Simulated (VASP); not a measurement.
# PdSeO in VASP: settings compared

The runs below take PdSeO through single point, with LDA, PBEsol.

All numbers are computed with VASP 6.6.1; they aren't measurements. Logs are shortened: lines on timing, memory, paths and dates and some standing lists are left out, and cuts for length are marked.

### Step 1. The cell of the first run

The cell holds a slab with vacuum, 3 atoms: a = 3.334 Å, b = 3.334 Å, c = 29.353 Å, α = 90.00°, β = 90.00°, γ = 120.00°.

### Step 2. Single point, LDA

INCAR reads:

```
ALGO = Normal ; DIPOL = 0.5 0.5 0.307
EDIFF = 1E-6 ; ENCUT = 520
IDIPOL = 3 ; ISIF = 2
ISMEAR = -1 ; LASPH = True
LCHARG = True ; LDIPOL = True
LELF = True ; LREAL = False
LVACPOTAV = True ; LVHAR = True
LWAVE = False ; NBANDS = 18
NELM = 100 ; PREC = Accurate
SIGMA = 0.02
```

KPOINTS reads:

```
k-points
0
Gamma
  12 12 1
```

POSCAR reads:

```
PdSeO
1.0
    3.3341724060      0.0000000000      0.0000000000
   -1.6670862030      2.8874780042      0.0000000000
    0.0000000000      0.0000000000     29.3526821848
Pd O Se
1 1 1
Direct
    0.0000000000      0.0000000000      0.3116982676
    0.3333333333      0.6666666667      0.3427890133
    0.6666666667      0.3333333333      0.2653605147
```

Potentials or basis: VASP PAW LDA potentials, release 64 (Pd, O, Se).

Launch:

```
cat potpaw_LDA.64/Pd/POTCAR potpaw_LDA.64/O/POTCAR potpaw_LDA.64/Se/POTCAR > POTCAR
mpirun -np 1 vasp_std > vasp.out
```

OUTCAR:

```text
EDIFF = 1E-6
   ENCUT = 520
   ISIF = 2
   ISMEAR = -1
   LASPH = True
   LREAL = False
   NELM = 100
   PREC = Accurate

 ion  position               nearest neighbor table
   1  0.000  0.000  0.312-   2 2.13   2 2.13   2 2.13   3 2.36   3 2.36   3 2.36
   2  0.333  0.667  0.343-   1 2.13   1 2.13   1 2.13
   3  0.667  0.333  0.265-   1 2.36   1 2.36   1 2.36

  LATTYP: Found a hexagonal cell.
 ALAT       =     3.3341724060
 C/A-ratio  =     8.8035886003

  Lattice vectors:

 A1 = (   3.3341724060,   0.0000000000,   0.0000000000)
 A2 = (  -1.6670862030,   2.8874780042,   0.0000000000)
 A3 = (   0.0000000000,   0.0000000000,  29.3526821848)

Analysis of symmetry for initial positions (statically):
=====================================================================
 Subroutine PRICEL returns:
 Original cell was already a primitive cell.

 Routine SETGRP: Setting up the symmetry group for a
 hexagonal supercell.

 Subroutine GETGRP returns: Found  6 space group operations
 (whereof  6 operations were pure point group operations)
 out of a pool of 24 trial point group operations.

The static configuration has the point symmetry C_3v.

Analysis of symmetry for dynamics (positions and initial velocities):
=====================================================================
 Subroutine PRICEL returns:
 Original cell was already a primitive cell.

 Routine SETGRP: Setting up the symmetry group for a
 hexagonal supercell.

 Subroutine GETGRP returns: Found  6 space group operations
 (whereof  6 operations were pure point group operations)
 out of a pool of 24 trial point group operations.

The dynamic configuration has the point symmetry C_3v.

 Subroutine INISYM returns: Found  6 space group operations
 (whereof  6 operations are pure point group operations),
 and found     1 'primitive' translations

----------------------------------------------------------------------------------------

                                     Primitive cell

  volume of cell :     282.5885

  direct lattice vectors                    reciprocal lattice vectors
     3.334172406  0.000000000  0.000000000     0.299924502  0.173161492  0.000000000
    -1.667086203  2.887478004  0.000000000     0.000000000  0.346322984  0.000000000
     0.000000000  0.000000000 29.352682185     0.000000000  0.000000000  0.034068437

  length of vectors
     3.334172406  3.334172406 29.352682185     0.346322984  0.346322984  0.034068437

  position of ions in fractional coordinates (direct lattice)
     0.000000000  0.000000000  0.311698268
     0.333333333  0.666666667  0.342789013
     0.666666667  0.333333333  0.265360515

  ion indices of the primitive-cell ions
   primitive index   ion index
                 1           1
                 2           2
                 3           3

----------------------------------------------------------------------------------------

 KPOINTS: k-points

Automatic generation of k-mesh.
 Grid dimensions read from file:
 generate k-points for:   12   12    1

 Generating k-lattice:

  Cartesian coordinates                     Fractional coordinates (reciprocal lattice)
     0.024993709  0.014430124  0.000000000     0.083333333  0.000000000  0.000000000
     0.000000000  0.028860249  0.000000000     0.000000000  0.083333333  0.000000000
     0.000000000  0.000000000  0.034068437     0.000000000  0.000000000  1.000000000

  Length of vectors
     0.028860249  0.028860249  0.034068437

  Shift w.r.t. Gamma in fractional coordinates (k-lattice)
     0.000000000  0.000000000  0.000000000

 Subroutine IBZKPT returns following result:
 ===========================================

 Found     19 irreducible k-points:

 Following reciprocal coordinates:
            Coordinates               Weight
  0.000000  0.000000  0.000000      1.000000
  0.083333 -0.000000  0.000000      6.000000
  0.166667  0.000000  0.000000      6.000000
  0.250000 -0.000000  0.000000      6.000000
  0.333333 -0.000000  0.000000      6.000000
  0.416667 -0.000000  0.000000      6.000000
[... 11 lines left out ...]
  0.333333  0.250000  0.000000     12.000000
  0.333333  0.333333  0.000000      2.000000
   k-points           NKPTS =     19   k-points in BZ     NKDIM =     19   number of bands    NBANDS=     18
   number of dos      NEDOS =    301   number of ions     NIONS =      3
   total plane-waves  NPLWV = 175616
   dimension x,y,z NGX =    28 NGY =   28 NGZ =  224
   dimension x,y,z NGXF=    56 NGYF=   56 NGZF=  448
   ions per type =               1   1   1
   NGX,Y,Z   is equivalent  to a cutoff of  13.96, 13.96, 12.69 a.u.
   NGXF,Y,Z  is equivalent  to a cutoff of  27.92, 27.92, 25.37 a.u.
 SYSTEM =  unknown system
   PREC   = accura    normal or accurate (medium, high low for compatibility)
   ISTART =      0    job   : 0-new  1-cont  2-samecut
   ICHARG =      2    charge: 1-file 2-atom 10-const
   ISPIN  =      1    spin polarized calculation?
   LNONCOLLINEAR =      F non collinear calculations
   LSORBIT =      F    spin-orbit coupling
   LASPH  =      T    aspherical Exc in radial PAW
   ENCUT  =  520.0 eV  38.22 Ry    6.18 a.u.   6.20  6.20 54.58*2*pi/ulx,y,z
   NELM   =    100;   NELMIN=  2; NELMDL= -5     # of ELM steps
   EDIFF  = 0.1E-05   stopping-criterion for ELM
   LREAL  =      F    real-space projection
   EDIFFG = 0.1E-04   stopping-criterion for IOM
   NSW    =      0    number of steps for IOM
   IBRION =     -1    ionic relax: 0-MD 1-quasi-New 2-CG
   NFREE  =      0    steps in history (QN), initial steepest desc. (CG)
   ISIF   =      2    stress and relaxation
   ISYM   =      2    0-nonsym 1-usesym 2-fastsym
   POTIM  = 0.5000    time-step for ionic-motion
   TEBEG  =    0.0;   TEEND  =   0.0 temperature during run
   PSTRESS=    0.0 pullay stress
   NELECT =      22.0000    total number of electrons
   NUPDOWN=      -1.0000    fix difference up-down
   EMIN   =  10.00;   EMAX   =-10.00  energy-range for DOS
   EFERMI =   0.00;   METHOD = LEGACY
   ISMEAR =    -1;   SIGMA  =   0.02  broadening in eV -4-tet -1-fermi 0-gaus
   EFERMI_NEDOS =   21; number of points for ismear=-14 and -15
   IALGO  =     38    algorithm
   IMIX   =      4    mixing-type and parameters
     AMIX     =   0.40;   BMIX     =  1.00
     AMIX_MAG =   1.60;   BMIX_MAG =  1.00
  volume/ion in A,a.u.               =      94.20       635.67
  Fermi-wavevector in a.u.,A,eV,Ry     =   0.699033  1.320980  6.648444  0.488647
  Thomas-Fermi vector in A             =   1.782800
   LORBIT       =      0    0 simple, 1 ext, 2 COOP (PROOUT), +10 PAW based schemes
   GGA     = CA    functional components
   LHFCALC =     F    Hartree Fock is set to
   AEXX    =    0.0000 exact exchange contribution
   IVDW    =     0    specifies the selected vdW correction
   LEPSILON=     F    determine dielectric tensor
   LRPA    =     F    only Hartree local field effects (RPA)
 non-spin polarized calculation
  energy-cutoff  :      520.00
  volume of cell :      282.59
 maximum number of plane-waves:      7633
 NGX is ok and might be reduce to    28
   NGX = 13   NGY = 13   NGZ =109

 number of electron      21.9999996 magnetization

 dipolmoment           0.000000      0.000000      0.150327 electrons x Angstroem

 Free energy of the ion-electron system (eV)
  ---------------------------------------------------
  ext. energy  EPLUGINS =         0.00000000
  ---------------------------------------------------
  free energy    TOTEN  =       -16.60342188 eV

  energy without entropy =      -16.60341212  energy(sigma->0) =      -16.60341700

 E-fermi :  -4.5268     XC(G=0):  -2.2318

 val. band max:       -4.7102200489   @ k =   0.1667   0.1667   0.0000
 cond. band min:      -4.3877783420   @ k =   0.3333   0.3333   0.0000
 fundamental gap:      0.3224417069
 Fermi energy:        -4.5268259626

 k-point     1 :       0.0000    0.0000    0.0000
  band No.  band energies     occupation
      1     -21.6597      2.00000
      2     -18.8190      2.00000
      3     -10.4226      2.00000
      4     -10.4226      2.00000
      5     -10.1578      2.00000
      6      -7.8170      2.00000
[... 10 lines left out ...]
     17       1.9036      0.00000
     18       2.8130      0.00000

 k-point     2 :       0.0833   -0.0000    0.0000
  band No.  band energies     occupation
      1     -21.6212      2.00000
      2     -18.7840      2.00000
      3     -10.5467      2.00000
      4     -10.3654      2.00000
      5      -9.9422      2.00000
      6      -7.9411      2.00000
[... 10 lines left out ...]
     17       2.0502      0.00000
     18       2.9653      0.00000

 k-point     3 :       0.1667    0.0000    0.0000
  band No.  band energies     occupation
      1     -21.5204      2.00000
      2     -18.6740      2.00000
      3     -10.6250      2.00000
      4     -10.2120      2.00000
      5      -9.6114      2.00000
      6      -8.3262      2.00000
[... 10 lines left out ...]
     17       2.4424      0.00000
     18       3.3016      0.00000

 k-point     4 :       0.2500   -0.0000    0.0000
  band No.  band energies     occupation
      1     -21.3943      2.00000
      2     -18.4824      2.00000
      3     -10.5706      2.00000
      4     -10.0223      2.00000
      5      -9.5228      2.00000
      6      -8.6970      2.00000
[... 10 lines left out ...]
     17       2.9126      0.00000
     18       3.4003      0.00000

 k-point     5 :       0.3333   -0.0000    0.0000
  band No.  band energies     occupation
      1     -21.2842      2.00000
      2     -18.2279      2.00000
      3     -10.5801      2.00000
      4      -9.8879      2.00000
      5      -9.8863      2.00000
      6      -8.4603      2.00000
[... 10 lines left out ...]
     17       3.0612      0.00000
     18       3.5617      0.00000

 k-point     6 :       0.4167   -0.0000    0.0000
  band No.  band energies     occupation
      1     -21.2151      2.00000
      2     -17.9877      2.00000
      3     -11.0110      2.00000
      4      -9.8393      2.00000
      5      -9.7148      2.00000
      6      -8.1369      2.00000
[... 10 lines left out ...]
     17       3.9306      0.00000
     18       4.6363      0.00000

 k-point     7 :       0.5000   -0.0000    0.0000
  band No.  band energies     occupation
      1     -21.1922      2.00000
      2     -17.8850      2.00000
      3     -11.2317      2.00000
      4      -9.8339      2.00000
      5      -9.5206      2.00000
      6      -8.0429      2.00000
[... 10 lines left out ...]
     17       4.7442      0.00000
     18       5.2614      0.00000

 k-point     8 :       0.0833    0.0833    0.0000
  band No.  band energies     occupation
      1     -21.5516      2.00000
      2     -18.7114      2.00000
      3     -10.6166      2.00000
      4     -10.2609      2.00000
      5      -9.6977      2.00000
      6      -8.1255      2.00000
[... 10 lines left out ...]
     17       2.3230      0.00000
     18       3.2005      0.00000
[... 124 lines left out ...]
     17       3.8740      0.00000
     18       4.4039      0.00000

 k-point    15 :       0.3333    0.1667    0.0000
  band No.  band energies     occupation
      1     -21.1936      2.00000
      2     -17.8990      2.00000
      3     -10.8656      2.00000
      4      -9.8018      2.00000
      5      -9.4829      2.00000
      6      -8.6649      2.00000
[... 10 lines left out ...]
     17       4.3783      0.00000
     18       4.9673      0.00000

 k-point    16 :       0.4167    0.1667    0.0000
  band No.  band energies     occupation
      1     -21.1751      2.00000
      2     -17.8063      2.00000
      3     -11.0198      2.00000
      4      -9.8391      2.00000
      5      -9.3179      2.00000
      6      -8.5005      2.00000
[... 10 lines left out ...]
     17       5.1189      0.00000
     18       5.3991      0.00000

 k-point    17 :       0.2500    0.2500    0.0000
  band No.  band energies     occupation
      1     -21.1941      2.00000
      2     -17.9035      2.00000
      3     -10.7263      2.00000
      4      -9.6741      2.00000
      5      -9.4032      2.00000
      6      -9.1248      2.00000
[... 10 lines left out ...]
     17       4.5698      0.00000
     18       4.9007      0.00000

 k-point    18 :       0.3333    0.2500    0.0000
  band No.  band energies     occupation
      1     -21.1658      2.00000
      2     -17.7595      2.00000
      3     -10.8280      2.00000
      4      -9.7555      2.00000
      5      -9.3083      2.00000
      6      -8.9115      2.00000
[... 10 lines left out ...]
     17       5.3598      0.00000
     18       5.7097      0.00000

 k-point    19 :       0.3333    0.3333    0.0000
  band No.  band energies     occupation
      1     -21.1562      2.00000
      2     -17.7056      2.00000
      3     -10.7636      2.00000
      4      -9.7386      2.00000
      5      -9.4464      2.00000
      6      -8.7753      2.00000
[... 10 lines left out ...]
     17       5.8486      0.00000
     18       6.4374      0.00000

------------------------ aborting loop because EDIFF is reached ----------------------------------------

  FORCE on cell =-STRESS in cart. coord.  units (eV):
  Direction    XX          YY          ZZ          XY          YZ          ZX
  --------------------------------------------------------------------------------------
  -------------------------------------------------------------------------------------
  Total        0.1366539      0.1366539      0.0736225     -0.0000000     -0.0000000      0.0000000
  in kB        0.7747796      0.7747796      0.4174135     -0.0000000     -0.0000000      0.0000000
  external PRESSURE =       0.6556576 kB  Pullay stress =       0.0000000 kB

 VOLUME and BASIS-vectors are now :
 -----------------------------------------------------------------------------
  energy-cutoff  :      520.00
  volume of cell :      282.59
      direct lattice vectors                 reciprocal lattice vectors
     3.334172406  0.000000000  0.000000000     0.299924502  0.173161492  0.000000000
    -1.667086203  2.887478004  0.000000000     0.000000000  0.346322984  0.000000000
     0.000000000  0.000000000 29.352682185     0.000000000  0.000000000  0.034068437

 POSITION                                       TOTAL-FORCE (eV/Angst)
 -----------------------------------------------------------------------------------
      0.00000      0.00000      9.14918        -0.000000     -0.000000      0.051974
     -0.00000      1.92499     10.06178        -0.000000      0.000000      0.010847
      1.66709      0.96249      7.78904         0.000000      0.000000     -0.062821
 -----------------------------------------------------------------------------------
    total drift:                               -0.000000     -0.000000      0.000099

  FREE ENERGIE OF THE ION-ELECTRON SYSTEM (eV)
  ---------------------------------------------------
  free  energy   TOTEN  =       -16.6034218808 eV

  energy  without entropy=      -16.6034121211  energy(sigma->0) =      -16.60341700

 vacuum level on the upper side and lower side of the slab         3.332         0.508
```

Wall time 97 s (1 thread of AMD EPYC 9R45 (Zen 5), shared host); peak memory 0.36 GiB.

What came out:

* Free energy: -16.6034 eV
* Largest force: 0.063 eV/Å
* Band gap on the k mesh: 0.32 eV (least direct gap 0.95 eV)

Forces in eV/Å, atoms in the order of the input:
```
Pd   0.000  0.000  0.052
O    0.000  0.000  0.011
Se   0.000  0.000 -0.063
```

Levels at points of the mesh, in eV from the valence-band top:
```csv
k point,band 7,band 8,band 9,band 10,band 11,band 12,band 13,band 14,band 15,band 16
"(0.00, 0.00, 0.00)",-3.11,-1.97,-0.43,-0.43,-0.38,2.84,2.84,4.41,5.44,5.97
"(0.50, 0.00, 0.00)",-2.91,-2.73,-1.90,-1.86,-0.92,1.74,2.33,6.00,6.86,8.88
```

### Step 3. Single point, PBEsol

This run uses another cell than the first one.

INCAR reads:

```
PREC = Accurate ; ENCUT = 520
EDIFF = 1E-6 ; ISMEAR = -1
SIGMA = 0.02 ; LREAL = F
LASPH = T ; NELM = 100
ALGO = Normal ; ISIF = 2
LWAVE = F ; LCHARG = F
LDIPOL = T ; IDIPOL = 3
DIPOL = 0.5 0.5 0.307 ; GGA = PS
NBANDS = 18
```

KPOINTS reads:

```
Automatic mesh
0
Gamma
  12 12 1
```

POSCAR reads:

```
PdSeO
1.0
    3.3657000211      0.0000000000      0.0000000000
   -1.6828500105      2.9147817198      0.0000000000
    0.0000000000      0.0000000000     29.3526821848
Pd O Se
1 1 1
Direct
    0.0000000000      0.0000000000      0.3115666264
    0.3333333333      0.6666666667      0.3431914582
    0.6666666667      0.3333333333      0.2650897108
```

Potentials or basis: VASP PAW PBE potentials, release 64 (Pd, O, Se).

Launch:

```
cat potpaw_PBE.64/Pd/POTCAR potpaw_PBE.64/O/POTCAR potpaw_PBE.64/Se/POTCAR > POTCAR
mpirun -np 1 vasp_std > vasp.out
```

OUTCAR:

```text
PREC = Accurate
   ENCUT = 520
   EDIFF = 1E-6
   ISMEAR = -1
   LREAL = F
   LASPH = T
   NELM = 100
   ISIF = 2
   GGA = PS

 ion  position               nearest neighbor table
   1  0.000  0.000  0.312-   2 2.15   2 2.15   2 2.15   3 2.37   3 2.37   3 2.37
   2  0.333  0.667  0.343-   1 2.15   1 2.15   1 2.15
   3  0.667  0.333  0.265-   1 2.37   1 2.37   1 2.37

  LATTYP: Found a hexagonal cell.
 ALAT       =     3.3657000211
 C/A-ratio  =     8.7211225008

  Lattice vectors:
[... 586 lines left out ...]

  FORCE on cell =-STRESS in cart. coord.  units (eV):
  Direction    XX          YY          ZZ          XY          YZ          ZX
  --------------------------------------------------------------------------------------
  -------------------------------------------------------------------------------------
  Total        0.0190411      0.0190411      0.0076070      0.0000000     -0.0000000     -0.0000000
  in kB        0.1059433      0.1059433      0.0423247      0.0000000     -0.0000000     -0.0000000
  external PRESSURE =       0.0847371 kB  Pullay stress =       0.0000000 kB

 VOLUME and BASIS-vectors are now :
 -----------------------------------------------------------------------------
  energy-cutoff  :      520.00
  volume of cell :      287.96
      direct lattice vectors                 reciprocal lattice vectors
     3.365700021  0.000000000  0.000000000     0.297115011  0.171539432  0.000000000
    -1.682850010  2.914781720  0.000000000     0.000000000  0.343078864  0.000000000
     0.000000000  0.000000000 29.352682185     0.000000000  0.000000000  0.034068437

 POSITION                                       TOTAL-FORCE (eV/Angst)
 -----------------------------------------------------------------------------------
      0.00000      0.00000      9.14532         0.000000      0.000000      0.031910
     -0.00000      1.94319     10.07359        -0.000000      0.000000     -0.004378
      1.68285      0.97159      7.78109         0.000000      0.000000     -0.027532
 -----------------------------------------------------------------------------------
    total drift:                               -0.000000      0.000000      0.000021

  FREE ENERGIE OF THE ION-ELECTRON SYSTEM (eV)
  ---------------------------------------------------
  free  energy   TOTEN  =       -15.4096706015 eV

  energy  without entropy=      -15.4096672122  energy(sigma->0) =      -15.40966891

 vacuum level on the upper side and lower side of the slab         3.200         0.469
```

OSZICAR:

```text
N       E                     dE             d eps       ncg     rms          rms(c)
DAV:   1     0.183618012573E+03    0.18362E+03   -0.74712E+03   684   0.881E+02
DAV:   2     0.475844511561E+01   -0.17886E+03   -0.16664E+03  1020   0.184E+02
DAV:   3    -0.181349152188E+02   -0.22893E+02   -0.22498E+02   798   0.817E+01
[... 16 lines left out ...]
DAV:  20    -0.154096564296E+02   -0.11784E-04   -0.39090E-07   616   0.262E-03    0.630E-04
DAV:  21    -0.154096633725E+02   -0.69429E-05   -0.23773E-07   638   0.166E-03    0.422E-04
DAV:  22    -0.154096674242E+02   -0.40517E-05   -0.47276E-08   636   0.944E-04    0.310E-04
DAV:  23    -0.154096696395E+02   -0.22153E-05   -0.24843E-08   634   0.666E-04    0.207E-04
DAV:  24    -0.154096706015E+02   -0.96195E-06   -0.11795E-08   622   0.391E-04
   1 F= -.15409671E+02 E0= -.15409669E+02  d E =-.338926E-05
```

It took 99 s on 1 thread of AMD EPYC 9R45 (Zen 5), shared host; peak memory 0.45 GiB.

What came out:

| Property | Result |
| --- | --- |
| Free energy | -15.4097 eV |
| Largest force | 0.032 eV/Å |
| Band gap on the k mesh | 0.37 eV (least direct gap 1.00 eV) |

Forces in eV/Å, atoms in the order of the input:
```
Pd   0.000  0.000  0.032
O    0.000  0.000 -0.004
Se   0.000  0.000 -0.028
```

Caveat: the PAW data sets were made with another functional, which shifts forces and pressure a little.
